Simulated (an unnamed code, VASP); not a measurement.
# Two plane-wave programs on Ag2O

INCAR

```
SYSTEM = Ag2O
PREC = Accurate ; ENCUT = 600
EDIFF = 1E-7 ; ISMEAR = -1
SIGMA = 0.1 ; LREAL = .FALSE.
LASPH = .TRUE. ; NELM = 120
ALGO = Normal ; ISIF = 3
LWAVE = .FALSE. ; LCHARG = .FALSE.
GGA = CA ; IBRION = 2
NSW = 80 ; EDIFFG = -0.01
GGA_COMPAT = .FALSE. ; NELMIN = 4
```

KPOINTS

```
regular mesh
0
G
  7 7 7
  0 0 0
```

POSCAR

```
Ag2O
1.0
    4.7180000000      0.0000000000      0.0000000000
    0.0000000000      4.7180000000      0.0000000000
    0.0000000000      0.0000000000      4.7180000000
Ag O
4 2
Direct
    0.2500000000      0.2500000000      0.2500000000
    0.2500000000      0.7500000000      0.7500000000
    0.7500000000      0.7500000000      0.2500000000
    0.7500000000      0.2500000000      0.7500000000
    0.0000000000      0.0000000000      0.0000000000
    0.5000000000      0.5000000000      0.5000000000
```

Input for the unnamed code:

```yaml
crystal:
  lattice:
    - [4.718, 0.0, 0.0]
    - [0.0, 4.718, 0.0]
    - [0.0, 0.0, 4.718]
  atoms:
    - { symbol: Ag, position: [0.25, 0.25, 0.25] }
    - { symbol: Ag, position: [0.25, 0.75, 0.75] }
    - { symbol: Ag, position: [0.75, 0.75, 0.25] }
    - { symbol: Ag, position: [0.75, 0.25, 0.75] }
    - { symbol: O, position: [0.0, 0.0, 0.0] }
    - { symbol: O, position: [0.5, 0.5, 0.5] }
  symmetry: { tolerance: 0.0003 }
hamiltonian:
  xc: lda
  pseudopotentials: { kind: paw, paw: { folder: soft_1 } }
basis:
  ecutwfc: 420
magnetization:
  spin_polarized: false
scf:
  occupations: { method: fermi_dirac, width: 0.1 }
kpoints:
  mp_grid: { grid: [7, 7, 7], shift: [0, 0, 0] }
output:
  forces: true
  stress: true
  eigenvalues: true
relax:
  max_steps: 60
  cell: {}
```

Alike in both runs: task relaxation of cell and atoms; functional LDA; k mesh 7 × 7 × 7; occupations fermi-dirac, width 0.1 eV; no spin polarisation.

|  | VASP | unnamed code |
| --- | --- | --- |
| version | VASP 6.6.1 | unnamed code |
| potentials or method | VASP PAW LDA potentials, release 64 (Ag, O) | PAW plane waves |
| plane-wave cutoff (eV) | 600 | 420 |
| valence electrons in the cell | 56 | 88 |

|  | VASP | unnamed code | unnamed code less VASP |
| --- | --- | --- | --- |
| gap on the k mesh at the Fermi level, each at its own relaxed structure (eV) | none | none | - |
| relaxed volume (Å³/atom) | 16.63 | 16.63 | +0.002 |
| relaxed length of the cell vector where the two differ most in proportion (Å) | 4.638 | 4.638 | +0.0002 |

The unnamed code warns that its potentials were made for another functional, while VASP's fit it. LDA's correlation is that of Perdew and Zunger in VASP and of Perdew and Wang (1992) in the unnamed code. A gap of «none» marks a metal or a gap that the smearing closes. VASP's potentials hold 56 valence electrons a cell and the unnamed code's 88, so a difference there can come from the potentials and not from the codes.

How long it took:

- unnamed code: 13 s of wall time on 2 threads of an Intel Xeon 6975P-C (Granite Rapids), started by `dft run input.yaml --threads 2 --pin off --max-ram 5632MiB --backend cpu --events-out ev --progress --plain --runs-dir out`.

Each run was timed once on a host shared with other jobs, which can slow it. The unnamed code's time covers its whole relaxation, of 7 steps. The unnamed code was a development build.
